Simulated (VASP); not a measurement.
Here is a VASP 6.6.1 calculation.

Contents of INCAR:

```
ALGO     = Normal         # electronic algorithm
EDIFF    = 1E-6           # SCF threshold, eV
ENCUT    = 500            # plane-wave cutoff, eV
GGA_COMPAT= F            
ISIF     = 2              # what is computed and relaxed
ISMEAR   = 0              # smearing method
LASPH    = T              # aspherical terms in the spheres
LCHARG   = F              # write CHGCAR
LREAL    = F              # projectors in reciprocal space
LWAVE    = F              # write WAVECAR
NBANDS   = 11             # bands
NELM     = 120            # most SCF steps
PREC     = Accurate       # precision mode
SIGMA    = 0.1            # smearing width, eV
```

Contents of KPOINTS:

```
k-points
0
Gamma
  21 21 10
```

File POSCAR:

```
Si
1.0
    2.3591664221      0.0000000000      0.0000000000
   -1.1795832110      2.0430980533      0.0000000000
    0.0000000000      0.0000000000      4.0291479223
Si
2
Direct
    0.3333333333      0.6666666667      0.2500000000
    0.6666666667      0.3333333333      0.7500000000
```

Potentials or basis: VASP PAW LDA potentials, release 64 (Si).

Run with:

```console
$ cat potpaw_LDA.64/Si/POTCAR > POTCAR
$ mpirun -np 1 vasp_std > vasp.out
```

Task: Estimate the band gap on the k mesh.

Result: Zero (bands 4 and 5 overlap by 15.71 eV).

Task: What does it give for the pressure?

Result: 75.2 GPa.

Stress tensor (GPa, compression positive):
```
75.13  0.00  0.00
 0.00 75.13  0.00
 0.00  0.00 75.30
```

Caveat: the cell stands under pressure.

Timing: the LDA single point behind this (2 atoms in its input) took 35 s of wall time on one MPI rank of Intel Xeon 8481C. The host was shared with other jobs.
